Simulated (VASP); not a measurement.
# Zn (R-3m) in VASP: single point with PBE

Aim: the single point of Zn with PBE.

Program: VASP 6.6.1. These are calculated values, not measurements. Logs are shortened: lines on timing, memory, paths and dates and some standing lists are left out, and cuts for length are marked.

## 1. The cell of the first run

Symmetry: R-3m, No. 166, trigonal system. The conventional cell has a = 2.632 Å, b = 2.632 Å, c = 23.060 Å, α = 90.00°, β = 90.00°, γ = 120.00°. Zn (site symmetry -3m) has 12 Zn at 2.63 to 2.99 Å within 3.5 Å. Within 3.5 Å of Zn (site symmetry 3m) lie 12 Zn at 2.63 to 2.99 Å.

## 2. Single point, PBE

Contents of INCAR:

```
SYSTEM = Zn
  ALGO = Normal
  EDIFF = 1E-6
  ENCUT = 550
  GGA = PE
  GGA_COMPAT = .FALSE.
  ISIF = 2
  ISMEAR = 0
  KPAR = 8
  LASPH = .TRUE.
  LCHARG = .FALSE.
  LREAL = .FALSE.
  LWAVE = .FALSE.
  NBANDS = 25
  NELM = 120
  PREC = Accurate
  SIGMA = 0.1
```

Contents of KPOINTS:

```
k-points
0
G
  18 18 18
  0 0 0
```

Contents of POSCAR:

```
Zn
1.0
    1.3159166354      0.7597448237      7.6866412520
   -1.3159166354      0.7597448237      7.6866412520
    0.0000000000     -1.5194896474      7.6866412520
Zn
3
Direct
    0.0000000000      0.0000000000      0.0000000000
    0.2217885724      0.2217885724      0.2217885724
    0.7782114276      0.7782114276      0.7782114276
```

Potentials or basis: VASP PAW PBE potentials, release 64 (Zn).

Run with:

```bash
> cat potpaw_PBE.64/Zn/POTCAR > POTCAR
> mpirun -np 8 vasp_std > vasp.out
```

OUTCAR:

```text
SYSTEM = Zn
   EDIFF = 1E-6
   ENCUT = 550
   GGA = PE
   ISIF = 2
   ISMEAR = 0
   LASPH = .TRUE.
   LREAL = .FALSE.
   NELM = 120
   PREC = Accurate

 ion  position               nearest neighbor table
   1  0.000  0.000  0.000-   3 2.99   3 2.99   2 2.99   2 2.99   3 2.99   2 2.99
   2  0.222  0.222  0.222-   3 2.96   3 2.96   3 2.96   1 2.99   1 2.99   1 2.99
   3  0.778  0.778  0.778-   2 2.96   2 2.96   2 2.96   1 2.99   1 2.99   1 2.99

  LATTYP: Found a trigonal (rhomboedric) cell.
 ALAT       =     7.8353878350
 COS(alpha) =     0.9435887460

  Lattice vectors:

 A1 = (   1.3159166354,   0.7597448237,   7.6866412520)
 A2 = (  -1.3159166354,   0.7597448237,   7.6866412520)
 A3 = (   0.0000000000,  -1.5194896474,   7.6866412520)

Analysis of symmetry for initial positions (statically):
=====================================================================
 Subroutine PRICEL returns:
 Original cell was already a primitive cell.

 Routine SETGRP: Setting up the symmetry group for a
 trigonal (rhombohedral) supercell.

 Subroutine GETGRP returns: Found 12 space group operations
 (whereof 12 operations were pure point group operations)
 out of a pool of 12 trial point group operations.

The static configuration has the point symmetry D_3d.

Analysis of symmetry for dynamics (positions and initial velocities):
=====================================================================
 Subroutine PRICEL returns:
 Original cell was already a primitive cell.

 Routine SETGRP: Setting up the symmetry group for a
 trigonal (rhombohedral) supercell.

 Subroutine GETGRP returns: Found 12 space group operations
 (whereof 12 operations were pure point group operations)
 out of a pool of 12 trial point group operations.

The dynamic configuration has the point symmetry D_3d.

 Subroutine INISYM returns: Found 12 space group operations
 (whereof 12 operations are pure point group operations),
 and found     1 'primitive' translations

----------------------------------------------------------------------------------------

                                     Primitive cell

  volume of cell :      46.1088

[... 83 lines left out ...]
   ICHARG =      2    charge: 1-file 2-atom 10-const
   ISPIN  =      1    spin polarized calculation?
   LNONCOLLINEAR =      F non collinear calculations
   LSORBIT =      F    spin-orbit coupling
   LASPH  =      T    aspherical Exc in radial PAW
   ENCUT  =  550.0 eV  40.42 Ry    6.36 a.u.  14.98 14.98 14.98*2*pi/ulx,y,z
   NELM   =    120;   NELMIN=  2; NELMDL= -5     # of ELM steps
   EDIFF  = 0.1E-05   stopping-criterion for ELM
   LREAL  =      F    real-space projection
   EDIFFG = 0.1E-04   stopping-criterion for IOM
   NSW    =      0    number of steps for IOM
   IBRION =     -1    ionic relax: 0-MD 1-quasi-New 2-CG
   NFREE  =      0    steps in history (QN), initial steepest desc. (CG)
   ISIF   =      2    stress and relaxation
   ISYM   =      2    0-nonsym 1-usesym 2-fastsym
   POTIM  = 0.5000    time-step for ionic-motion
   TEBEG  =    0.0;   TEEND  =   0.0 temperature during run
   PSTRESS=    0.0 pullay stress
   NELECT =      36.0000    total number of electrons
   NUPDOWN=      -1.0000    fix difference up-down
   EMIN   =  10.00;   EMAX   =-10.00  energy-range for DOS
   EFERMI =   0.00;   METHOD = LEGACY
   ISMEAR =     0;   SIGMA  =   0.10  broadening in eV -4-tet -1-fermi 0-gaus
   EFERMI_NEDOS =   21; number of points for ismear=-14 and -15
   IALGO  =     38    algorithm
   IMIX   =      4    mixing-type and parameters
     AMIX     =   0.40;   BMIX     =  1.00
     AMIX_MAG =   1.60;   BMIX_MAG =  1.00
  volume/ion in A,a.u.               =      15.37       103.72
  Fermi-wavevector in a.u.,A,eV,Ry     =   1.507466  2.848699 30.918630  2.272455
  Thomas-Fermi vector in A             =   2.618049
   LORBIT       =      0    0 simple, 1 ext, 2 COOP (PROOUT), +10 PAW based schemes
   GGA     = PE    functional components
   LHFCALC =     F    Hartree Fock is set to
   AEXX    =    0.0000 exact exchange contribution
   IVDW    =     0    specifies the selected vdW correction
   LEPSILON=     F    determine dielectric tensor
   LRPA    =     F    only Hartree local field effects (RPA)
 non-spin polarized calculation
 Gauss-broadening in eV      SIGMA  =   0.10
  energy-cutoff  :      550.00
  volume of cell :       46.11
 maximum number of plane-waves:      1374
   NGX = 29   NGY = 29   NGZ = 29

 number of electron      35.9999987 magnetization

 Free energy of the ion-electron system (eV)
  ---------------------------------------------------
  ext. energy  EPLUGINS =         0.00000000
  ---------------------------------------------------
  free energy    TOTEN  =        -3.31393236 eV

  energy without entropy =       -3.31141367  energy(sigma->0) =       -3.31267301

 E-fermi :   2.9630     XC(G=0): -11.4837

 val. band max:        2.9428113527   @ k =   0.5000   0.5000  -0.0000
 cond. band min:       2.9654244712   @ k =  -0.4444  -0.4444   0.0556
 fundamental gap:      0.0226131185
 Fermi energy:         2.9630289696

 k-point     1 :       0.0000    0.0000    0.0000
  band No.  band energies     occupation
      1      -7.3028      2.00000
      2      -5.8014      2.00000
      3      -5.7914      2.00000
      4      -4.9327      2.00000
      5      -4.6567      2.00000
      6      -4.6567      2.00000
[... 661 lines left out ...]
     24      15.2352      0.00000
     25      15.8400      0.00000

 [... further k-points ...]

------------------------ aborting loop because EDIFF is reached ----------------------------------------

  FORCE on cell =-STRESS in cart. coord.  units (eV):
  Direction    XX          YY          ZZ          XY          YZ          ZX
  --------------------------------------------------------------------------------------
  -------------------------------------------------------------------------------------
  Total        0.1483031      0.1483031      0.0434117      0.0000000      0.0000000      0.0000000
  in kB        5.1531976      5.1531976      1.5084590      0.0000000      0.0000000      0.0000000
  external PRESSURE =       3.9382847 kB  Pullay stress =       0.0000000 kB

 VOLUME and BASIS-vectors are now :
 -----------------------------------------------------------------------------
  energy-cutoff  :      550.00
  volume of cell :       46.11
      direct lattice vectors                 reciprocal lattice vectors
     1.315916635  0.759744824  7.686641252     0.379963279  0.219371902  0.043365278
    -1.315916635  0.759744824  7.686641252    -0.379963279  0.219371902  0.043365278
     0.000000000 -1.519489647  7.686641252     0.000000000 -0.438743803  0.043365278

 POSITION                                       TOTAL-FORCE (eV/Angst)
 -----------------------------------------------------------------------------------
      0.00000      0.00000      0.00000         0.000000      0.000000     -0.000000
      0.00000      0.00000      5.11443         0.000000      0.000000     -0.002301
      0.00000      0.00000     17.94550         0.000000      0.000000      0.002301
 -----------------------------------------------------------------------------------
    total drift:                               -0.000000     -0.000000      0.000000

  FREE ENERGIE OF THE ION-ELECTRON SYSTEM (eV)
  ---------------------------------------------------
  free  energy   TOTEN  =        -3.3139323603 eV

  energy  without entropy=       -3.3114136681  energy(sigma->0) =       -3.31267301
```

OSZICAR:

```text
N       E                     dE             d eps       ncg     rms          rms(c)
DAV:   1     0.199413511692E+03    0.19941E+03   -0.18884E+04 29656   0.238E+03
DAV:   2     0.691548455585E+01   -0.19250E+03   -0.18618E+03 29241   0.365E+02
DAV:   3    -0.353438682516E+01   -0.10450E+02   -0.10380E+02 32777   0.965E+01
DAV:   4    -0.362820370256E+01   -0.93817E-01   -0.93773E-01 33588   0.957E+00
DAV:   5    -0.362834957721E+01   -0.14587E-03   -0.14587E-03 33424   0.327E-01    0.484E+00
DAV:   6    -0.333321954283E+01    0.29513E+00   -0.13674E+00 33689   0.212E+01    0.361E+00
DAV:   7    -0.332060452990E+01    0.12615E-01   -0.45971E-02 35297   0.323E+00    0.191E+00
DAV:   8    -0.331391118632E+01    0.66933E-02   -0.33703E-03 36448   0.103E+00    0.730E-02
DAV:   9    -0.331391248725E+01   -0.13009E-05   -0.50931E-04 36474   0.549E-01    0.386E-02
DAV:  10    -0.331393437609E+01   -0.21889E-04   -0.11469E-04 33931   0.143E-01    0.170E-02
DAV:  11    -0.331393253360E+01    0.18425E-05   -0.22659E-05 31331   0.692E-02    0.292E-03
DAV:  12    -0.331393236029E+01    0.17331E-06   -0.58247E-07 17793   0.922E-03
   1 F= -.33139324E+01 E0= -.33126730E+01  d E =-.251869E-02
```

Wall time 7.4 min (8 MPI ranks of Intel Xeon Platinum 8559C (Emerald Rapids), shared host); peak memory 0.89 GiB.

Results:

| Item | Value |
| --- | --- |
| Free energy | -3.3139 eV |
| Pressure | 0.4 GPa |
| Band gap on the k mesh | zero (bands 18 and 19 overlap by 5.38 eV) |

Forces on the atoms (eV/Å):
```
Zn   0.000  0.000  0.000
Zn   0.000  0.000 -0.002
Zn   0.000  0.000  0.002
```

Stress tensor (GPa, compression positive):
```
0.52 0.00 0.00
0.00 0.52 0.00
0.00 0.00 0.15
```

The gap in the log of VASP goes by the Fermi energy; the results here count the filled bands.